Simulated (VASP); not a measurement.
# Fe (Fd-3m) in VASP: a series of runs, part 3 of 3

VASP 6.6.1.

### 6 Relaxation of cell and atoms, PBE

Input file INCAR:

```
PREC = Accurate ; ENCUT = 600
EDIFF = 1E-6 ; ISMEAR = 0
SIGMA = 0.1 ; LREAL = False
LASPH = True ; NELM = 80
ALGO = Fast ; ISIF = 3
LWAVE = False ; LCHARG = False
GGA = PE ; IBRION = 2
NSW = 100 ; EDIFFG = -0.01
```

Input file KPOINTS:

```
Automatic mesh
0
Gamma
  14 14 14
```

Input file POSCAR:

```
Fe
1.0
    0.0000000000      2.4365235877      2.4365235877
    2.4365235877      0.0000000000      2.4365235877
    2.4365235877      2.4365235877      0.0000000000
Fe
2
Direct
    0.0000000000      0.0000000000      0.0000000000
    0.2500000000      0.2500000000      0.2500000000
```

Potentials or basis: VASP PAW PBE potentials, release 64 (Fe).

On the command line:

```bash
$ cat potpaw_PBE.64/Fe/POTCAR > POTCAR
$ mpirun -np 1 vasp_std > vasp.out
```

OUTCAR:

```text
PREC = Accurate
   ENCUT = 600
   EDIFF = 1E-6
   ISMEAR = 0
   LREAL = False
   LASPH = True
   NELM = 80
   ISIF = 3
   GGA = PE
   IBRION = 2
   NSW = 100
   EDIFFG = -0.01

 ion  position               nearest neighbor table
   1  0.000  0.000  0.000-   2 2.11   2 2.11   2 2.11   2 2.11
   2  0.250  0.250  0.250-   1 2.11   1 2.11   1 2.11   1 2.11

  LATTYP: Found a face centered cubic cell.
 ALAT       =     4.8730471754

  Lattice vectors:

 A1 = (   0.0000000000,   2.4365235877,   2.4365235877)
 A2 = (   2.4365235877,   0.0000000000,   2.4365235877)
 A3 = (   2.4365235877,   2.4365235877,   0.0000000000)

Analysis of symmetry for initial positions (statically):
=====================================================================
 Subroutine PRICEL returns:
 Original cell was already a primitive cell.

 Routine SETGRP: Setting up the symmetry group for a
 face centered cubic supercell.

 Subroutine GETGRP returns: Found 48 space group operations
 (whereof 24 operations were pure point group operations)
 out of a pool of 48 trial point group operations.

The static configuration has the point symmetry T_d .
 The point group associated with its full space group is O_h .

Analysis of symmetry for dynamics (positions and initial velocities):
=====================================================================
 Subroutine PRICEL returns:
 Original cell was already a primitive cell.

 Routine SETGRP: Setting up the symmetry group for a
 face centered cubic supercell.

 Subroutine GETGRP returns: Found 48 space group operations
 (whereof 24 operations were pure point group operations)
 out of a pool of 48 trial point group operations.

The dynamic configuration has the point symmetry T_d .
 The point group associated with its full space group is O_h .

 Subroutine INISYM returns: Found 48 space group operations
 (whereof 24 operations are pure point group operations),
 and found     1 'primitive' translations

----------------------------------------------------------------------------------------

                                     Primitive cell

  volume of cell :      28.9296

  direct lattice vectors                    reciprocal lattice vectors
     0.000000000  2.436523588  2.436523588    -0.205210408  0.205210408  0.205210408
     2.436523588  0.000000000  2.436523588     0.205210408 -0.205210408  0.205210408
     2.436523588  2.436523588  0.000000000     0.205210408  0.205210408 -0.205210408

  length of vectors
     3.445764703  3.445764703  3.445764703     0.355434853  0.355434853  0.355434853

  position of ions in fractional coordinates (direct lattice)
     0.000000000  0.000000000  0.000000000
     0.250000000  0.250000000  0.250000000

  ion indices of the primitive-cell ions
   primitive index   ion index
                 1           1
                 2           2

----------------------------------------------------------------------------------------

 KPOINTS: Automatic mesh

Automatic generation of k-mesh.
 Grid dimensions read from file:
 generate k-points for:   14   14   14

 Generating k-lattice:

[... 51 lines left out ...]
 SYSTEM =  unknown system
   PREC   = accura    normal or accurate (medium, high low for compatibility)
   ISTART =      0    job   : 0-new  1-cont  2-samecut
   ICHARG =      2    charge: 1-file 2-atom 10-const
   ISPIN  =      1    spin polarized calculation?
   LNONCOLLINEAR =      F non collinear calculations
   LSORBIT =      F    spin-orbit coupling
   LASPH  =      T    aspherical Exc in radial PAW
   ENCUT  =  600.0 eV  44.10 Ry    6.64 a.u.   6.88  6.88  6.88*2*pi/ulx,y,z
   NELM   =     80;   NELMIN=  2; NELMDL= -5     # of ELM steps
   EDIFF  = 0.1E-05   stopping-criterion for ELM
   LREAL  =      F    real-space projection
   EDIFFG = -.1E-01   stopping-criterion for IOM
   NSW    =    100    number of steps for IOM
   IBRION =      2    ionic relax: 0-MD 1-quasi-New 2-CG
   NFREE  =      1    steps in history (QN), initial steepest desc. (CG)
   ISIF   =      3    stress and relaxation
   ISYM   =      2    0-nonsym 1-usesym 2-fastsym
   POTIM  = 0.5000    time-step for ionic-motion
   TEBEG  =    0.0;   TEEND  =   0.0 temperature during run
   PSTRESS=    0.0 pullay stress
   NELECT =      16.0000    total number of electrons
   NUPDOWN=      -1.0000    fix difference up-down
   EMIN   =  10.00;   EMAX   =-10.00  energy-range for DOS
   EFERMI =   0.00;   METHOD = LEGACY
   ISMEAR =     0;   SIGMA  =   0.10  broadening in eV -4-tet -1-fermi 0-gaus
   EFERMI_NEDOS =   21; number of points for ismear=-14 and -15
   IALGO  =     68    algorithm
   IMIX   =      4    mixing-type and parameters
     AMIX     =   0.40;   BMIX     =  1.00
     AMIX_MAG =   1.60;   BMIX_MAG =  1.00
  volume/ion in A,a.u.               =      14.46        97.61
  Fermi-wavevector in a.u.,A,eV,Ry     =   1.343799  2.539411 24.569331  1.805795
  Thomas-Fermi vector in A             =   2.471844
   LORBIT       =      0    0 simple, 1 ext, 2 COOP (PROOUT), +10 PAW based schemes
   GGA     = PE    functional components
   LHFCALC =     F    Hartree Fock is set to
   AEXX    =    0.0000 exact exchange contribution
   IVDW    =     0    specifies the selected vdW correction
   LEPSILON=     F    determine dielectric tensor
   LRPA    =     F    only Hartree local field effects (RPA)
 conjugate gradient relaxation of ions
 non-spin polarized calculation
 RMM-DIIS sequential band-by-band and
 Gauss-broadening in eV      SIGMA  =   0.10
  energy-cutoff  :      600.00
  volume of cell :       28.93
 maximum number of plane-waves:       982
   NGX = 13   NGY = 13   NGZ = 13

--------------------------------------- Ionic step        1  -------------------------------------------

 number of electron      16.0000007 magnetization

 Free energy of the ion-electron system (eV)
  ---------------------------------------------------
  ext. energy  EPLUGINS =         0.00000000
  ---------------------------------------------------
  free energy    TOTEN  =       -13.99819412 eV

  energy without entropy =      -13.98649839  energy(sigma->0) =      -13.99234626

------------------------ aborting loop because EDIFF is reached ----------------------------------------

  FORCE on cell =-STRESS in cart. coord.  units (eV):
  Direction    XX          YY          ZZ          XY          YZ          ZX
  --------------------------------------------------------------------------------------
  -------------------------------------------------------------------------------------
  Total       -0.2750413     -0.2750413     -0.2750413      0.0000000     -0.0000000      0.0000000
  in kB      -15.2323418    -15.2323418    -15.2323418      0.0000000     -0.0000000      0.0000000
  external PRESSURE =     -15.2323418 kB  Pullay stress =       0.0000000 kB
[... 59 lines left out ...]
--------------------------------------- Ionic step        3  -------------------------------------------

 number of electron      16.0000010 magnetization

 Free energy of the ion-electron system (eV)
  ---------------------------------------------------
  ext. energy  EPLUGINS =         0.00000000
  ---------------------------------------------------
  free energy    TOTEN  =       -13.99964023 eV

  energy without entropy =      -13.98814621  energy(sigma->0) =      -13.99389322

 E-fermi :   3.6804     XC(G=0): -11.5688

 val. band max:        3.6687464125   @ k =  -0.4286   0.1429   0.0714
 cond. band min:       3.6824018534   @ k =  -0.4286   0.0714   0.0000
 fundamental gap:      0.0136554409
 Fermi energy:         3.6803600432

 k-point     1 :       0.0000    0.0000    0.0000
  band No.  band energies     occupation
      1      -3.0140      2.00000
      2       0.9093      2.00000
      3       0.9093      2.00000
      4       1.2204      2.00000
      5       1.2204      2.00000
      6       1.2204      2.00000
      7       3.2887      2.00000
      8       3.2887      2.00000
      9       3.2887      2.00000
     10       4.9358      0.00000
     11       4.9358      0.00000
     12      18.0816      0.00000
[... 331 lines left out ...]
 k-point    24 :       0.2857    0.1429    0.0000
  band No.  band energies     occupation
      1      -1.5418      2.00000
      2       0.3375      2.00000
      3       1.1414      2.00000
      4       1.3065      2.00000
      5       1.4196      2.00000
      6       1.9390      2.00000
      7       2.3224      2.00000
      8       3.4730      1.99664
      9       3.6526      1.30551
     10       4.5661      0.00000
     11       5.0875      0.00000
     12      11.0427      0.00000

 [... further k-points ...]

------------------------ aborting loop because EDIFF is reached ----------------------------------------

  FORCE on cell =-STRESS in cart. coord.  units (eV):
  Direction    XX          YY          ZZ          XY          YZ          ZX
  --------------------------------------------------------------------------------------
  -------------------------------------------------------------------------------------
  Total       -0.0114745     -0.0114745     -0.0114745      0.0000000     -0.0000000      0.0000000
  in kB       -0.6420820     -0.6420820     -0.6420820      0.0000000     -0.0000000      0.0000000
  external PRESSURE =      -0.6420820 kB  Pullay stress =       0.0000000 kB
[... 17 lines left out ...]
  FREE ENERGIE OF THE ION-ELECTRON SYSTEM (eV)
  ---------------------------------------------------
  free  energy   TOTEN  =       -13.9996402258 eV

  energy  without entropy=      -13.9881462083  energy(sigma->0) =      -13.99389322

 reached required accuracy - stopping structural energy minimisation
```

OSZICAR:

```text
N       E                     dE             d eps       ncg     rms          rms(c)
DAV:   1     0.991345137689E+02    0.99135E+02   -0.81158E+03  2496   0.180E+03
DAV:   2    -0.103224738238E+02   -0.10946E+03   -0.99923E+02  2508   0.302E+02
DAV:   3    -0.154823838385E+02   -0.51599E+01   -0.45013E+01  3272   0.809E+01
DAV:   4    -0.156273973513E+02   -0.14501E+00   -0.14256E+00  2864   0.129E+01
[... 29 lines left out ...]
RMM:   4    -0.139996359976E+02   -0.79733E-04   -0.33865E-03  2502   0.396E-01    0.402E-02
RMM:   5    -0.139996408726E+02   -0.48749E-05   -0.39197E-04  2498   0.313E-01    0.286E-02
RMM:   6    -0.139996364426E+02    0.44300E-05   -0.12497E-04  2528   0.186E-01    0.743E-03
RMM:   7    -0.139996394921E+02   -0.30495E-05   -0.28307E-05  2514   0.423E-02    0.389E-03
RMM:   8    -0.139996402258E+02   -0.73372E-06   -0.21657E-06  1609   0.147E-02
   3 F= -.13999640E+02 E0= -.13993893E+02  d E =-.144610E-02
```

It took 68 s on 1 thread of Intel Xeon 6975P-C (Granite Rapids), shared host; peak memory 0.18 GiB.

What came out:

- Free energy: -13.9996 eV
- Relaxed volume: 14.32 Å³/atom
- Relaxed cell: a = 3.434 Å, b = 3.434 Å, c = 3.434 Å, α = 60.00°, β = 60.00°, γ = 60.00°
- Space group after relaxing (to 0.05 Å): Fd-3m (No. 227)
- Energy gained by relaxing: 0.7 meV/atom
- Ionic steps: 3
- Pressure after relaxing: -0.1 GPa
- Band gap on the k mesh: zero (band 8 reaches 3.96 eV, above the bottom of band 9 at 3.27 eV)

Step by step:
```
step  energy change (eV)  largest force (eV/Å)  pressure (GPa)  volume (Å³)
   1              0.0000                0.0000           -1.52        28.93
   2             -0.0002                0.0000            1.48        28.36
   3             -0.0014                0.0000           -0.06        28.63
```

Final structure:
```
Fe
1.0
     0.00000    2.42815    2.42815
     2.42815    0.00000    2.42815
     2.42815    2.42815    0.00000
Fe
2
Direct
  0.00000 0.00000 0.00000
  0.25000 0.25000 0.25000
```

Levels at points of the mesh, in eV from the Fermi level:
```tsv
k point	band 6	band 7	band 8	band 9	band 10	band 11
(0.00, 0.00, 0.00)	-2.46	-0.39	-0.39	-0.39	1.26	1.26
(0.50, 0.00, 0.00)	-2.48	-1.07	0.18	0.18	1.00	1.00
(0.50, 0.50, 0.00)	-1.37	-0.73	-0.73	1.21	1.21	2.77
```

Caveat: the run has no spin polarisation.

### 7 Summary

| task | cell | k mesh | cutoff (eV) | gap on the mesh (eV) | pressure (GPa) | relaxed volume (Å³/atom) |
| --- | --- | --- | --- | --- | --- | --- |
| single point | a = 3.446 Å, angles 60.0°, 2 atoms | 6 × 6 × 6 | 520 | none | -1.4 | - |
| relaxation of cell and atoms | relaxed from a = 3.360 Å, angles 60.0°, 2 atoms | 6 × 6 × 6 | 600 | none | -0.1 | 14.33 |
| single point | a = 3.446 Å, angles 60.0°, 2 atoms | 14 × 14 × 14 | 520 | none | -1.5 | - |
| relaxation of cell and atoms | relaxed from a = 3.446 Å, angles 60.0°, 2 atoms | 14 × 14 × 14 | 600 | none | -0.1 | 14.32 |

Alike in all rows: level PBE; potentials or basis VASP PAW PBE potentials, release 64 (Fe); no spin polarisation; smearing gaussian 0.1 eV.

Caveats: some runs use coarse meshes; the run has no spin polarisation.

Absolute energies hang on the potentials; compare differences alone.
